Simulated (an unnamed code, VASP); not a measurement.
**Bi2Se3 in VASP and in the unnamed code**

```
Bi Se
1.0
     2.06457    1.19198    9.51341
    -2.06457    1.19198    9.51341
     0.00000   -2.38396    9.51341
Bi Se
2 3
Cartesian
  0.0000 0.0000 11.4389
  0.0000 0.0000 17.1013
  0.0000 0.0000 0.0000
  0.0000 0.0000 6.0420
  0.0000 0.0000 22.4983
```

Change from the starting cell: volume scaled by 0.99, PAW files.

Alike in both runs: task electric field gradients; functional PBE; k mesh 6 × 6 × 6; occupations fermi-dirac, width 0.03 eV; no spin polarisation.

|  | VASP | unnamed code |
| --- | --- | --- |
| version | VASP 6.6.1 | unnamed code |
| potentials or method | VASP PAW PBE potentials, release 64 (Bi_d, Se) | PAW with the unnamed code's default frozen-core files, scalar-relativistic |
| plane-wave cutoff (eV) | 520 | 420 |
| valence electrons in the cell | 48 | 78 |

VASP gave:

* pressure (GPa): 3.2
* rms of the force components (eV/Å): 0.128
* size of Vzz on the site where it differs most (V/Å²): 5.3

**Question.** What did the unnamed code give for the same quantities?

**Answer.** Pressure (GPa): 3.2; rms of the force components (eV/Å): 0.121; size of Vzz on the site where it differs most (V/Å²): 2.0.

Atom by atom the forces differ by 0.006 eV/Å (rms over components). VASP's potentials hold 48 valence electrons a cell and the unnamed code's 78, so a difference there can come from the potentials and not from the codes.

Spin-orbit coupling is off throughout.

Cost of the runs:

|  | VASP | unnamed code |
| --- | --- | --- |
| wall time | not given | 6.8 s |
| run on | 1 core | 2 threads |
| processor | Intel Xeon Platinum 8259CL (Skylake/Cascade Lake) | Intel Xeon Platinum 8375C (Ice Lake) |
| launch command | `mpirun -np 1 vasp_std > vasp.out` | `dft run input.yaml --threads 2 --pin off --max-ram 6144MiB --backend cpu --events-out ev --progress --plain --runs-dir out` |

Each run was timed once on a host shared with other jobs, which can slow it. A time includes anything else that the run computed. The unnamed code was a development build. These times show the scale of the cost.
